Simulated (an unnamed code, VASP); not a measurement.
## MnS in VASP and in the unnamed code

```
CELL_PARAMETERS angstrom
0.00000 2.73000 2.80000
2.73000 0.00000 2.80000
2.73000 2.73000 0.00000
ATOMIC_POSITIONS crystal
Mn 0.00000 0.00000 0.00000
S 0.75000 0.75000 0.75000
```

Change from the starting cell: strain -0.025 along x and y, +0.000 along z, atoms carried along.

Alike in both runs: task single point; functional PBEsol; k mesh 14 × 14 × 14; occupations gaussian, width 0.15 eV; collinear spin.

|  | VASP | unnamed code |
| --- | --- | --- |
| version | VASP 6.6.1 | unnamed code |
| potentials or method | VASP PAW PBE potentials, release 64 (Mn_pv, S) | scalar-relativistic, plane waves, PAW |
| plane-wave cutoff (eV) | 520 | 420 |
| valence electrons in the cell | 19 | 21 |

The unnamed code gave:

| Quantity | Value |
| --- | --- |
| gap on the k mesh at the Fermi level (eV) | none |
| pressure (GPa) | -0.7 |
| traceless stress, the component that is largest in VASP (GPa) | -0.34 |
| net moment per atom (μB) | 2.35 |
| size of the moment on the site where the two differ most (μB) | 3.98 |

Question: Which values does VASP return?

Answer: gap on the k mesh at the Fermi level (eV): none; pressure (GPa): -0.5; traceless stress, the component that is largest in VASP (GPa): -0.33; net moment per atom (μB): 2.36; size of the moment on the site where the two differ most (μB): 4.17.

VASP's potentials were made for PBE, not for PBEsol. Site moments also hang on the region over which each program counts them. A gap of «none» marks a metal or a gap that the smearing closes. VASP's potentials hold 19 valence electrons a cell and the unnamed code's 21, so a difference there can come from the potentials and not from the codes.

How long it took:

- unnamed code: 59 s of wall time on 1 thread of an Arm Neoverse V1, started by `dft run input.yaml --threads 1 --pin off --max-ram 2560MiB --backend cpu --events-out ev --progress --plain --runs-dir out`.

Each time is that of a single run on a shared host, so it is rough. A time includes anything else that the run computed. The unnamed code was a development build.
